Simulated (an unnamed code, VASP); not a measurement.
## Two plane-wave programs on AlB3Sb4

INCAR

```
SYSTEM = AlB3Sb4
ALGO     = Normal         ! electronic algorithm
EDIFF    = 1E-7           ! SCF threshold, eV
ENCUT    = 520            ! plane-wave cutoff, eV
GGA      = PE             ! functional
ISIF     = 2              ! what is computed and relaxed
ISMEAR   = 0              ! smearing method
LASPH    = .True.         ! aspherical terms in the spheres
LCHARG   = .True.         ! write CHGCAR
LELF     = .True.         ! ELF
LREAL    = .False.        ! projectors in reciprocal space
LVHAR    = .True.       
LWAVE    = .False.        ! write WAVECAR
NBANDS   = 26             ! bands
NELM     = 80             ! most SCF steps
PREC     = Accurate       ! precision mode
SIGMA    = 0.01           ! smearing width, eV
```

The input KPOINTS:

```
k-points
0
Gamma
  6 6 6
  0 0 0
```

Contents of POSCAR:

```
AlB3Sb4
1.0
   -2.7107333009      2.7107333009      5.3804478047
    2.7107333009     -2.7107333009      5.3804478047
    2.7107333009      2.7107333009     -5.3804478047
B Sb Al
3 4 1
Direct
    0.7500000000      0.2500000000      0.5000000000
    0.5000000000      0.5000000000      0.0000000000
    0.2500000000      0.7500000000      0.5000000000
    0.1404666297      0.5933888547      0.0000000000
    0.8595333703      0.8595333703      0.4529222250
    0.5933888547      0.1404666297      0.0000000000
    0.4066111453      0.4066111453      0.5470777750
    0.0000000000      0.0000000000      0.0000000000
```

Input for the unnamed code:

```yaml
crystal:
  lattice:
    - [-2.7107333009, 2.7107333009, 5.3804478047]
    - [2.7107333009, -2.7107333009, 5.3804478047]
    - [2.7107333009, 2.7107333009, -5.3804478047]
  atoms:
    - { symbol: B, position: [0.75, 0.25, 0.5] }
    - { symbol: Sb, position: [0.1404666297, 0.5933888547, 0.0] }
    - { symbol: B, position: [0.5, 0.5, 0.0] }
    - { symbol: Sb, position: [0.8595333703, 0.8595333703, 0.452922225] }
    - { symbol: B, position: [0.25, 0.75, 0.5] }
    - { symbol: Sb, position: [0.5933888547, 0.1404666297, 0.0] }
    - { symbol: Al, position: [0.0, 0.0, 0.0] }
    - { symbol: Sb, position: [0.4066111453, 0.4066111453, 0.547077775] }
kpoints:
  mp_grid: { grid: [6, 6, 6] }
hamiltonian:
  xc: pbe
scf:
  occupations: { method: fixed }
  n_extra_bands: 6
output:
  forces: true
  stress: true
  eigenvalues: true
```

Alike in both runs: task single point; functional PBE; k mesh 6 × 6 × 6; no spin polarisation.

```csv
,VASP,unnamed code
version,VASP 6.6.1,unnamed code
potentials or method,"VASP PAW PBE potentials, release 64 (B, Sb, Al)","plane waves, PAW"
plane-wave cutoff (eV),520,420
occupations,"gaussian, width 0.01 eV",fixed
valence electrons in the cell,32,72
```

|  | VASP | unnamed code | unnamed code less VASP |
| --- | --- | --- | --- |
| gap on the k mesh at the Fermi level (eV) | 0.27 | 0.28 | +0.012 |
| pressure (GPa) | 6.1 | 5.7 | -0.44 |
| rms of the force components (eV/Å) | 0.034 | 0.033 | -0.0009 |

VASP's potentials hold 32 valence electrons a cell and the unnamed code's 72, so a difference there can come from the potentials and not from the codes.

Neither program's run includes spin-orbit coupling.

Time and hardware:

- unnamed code: 9.2 s of wall time on 2 threads of an Arm Neoverse V1, started by `dft run input.yaml --threads 2 --pin off --max-ram 3686MiB --backend cpu --events-out ev --progress --plain --runs-dir out`.

Each run was timed once on a shared host, so it is rough. A time includes anything else that the run computed. The unnamed code was a development build.
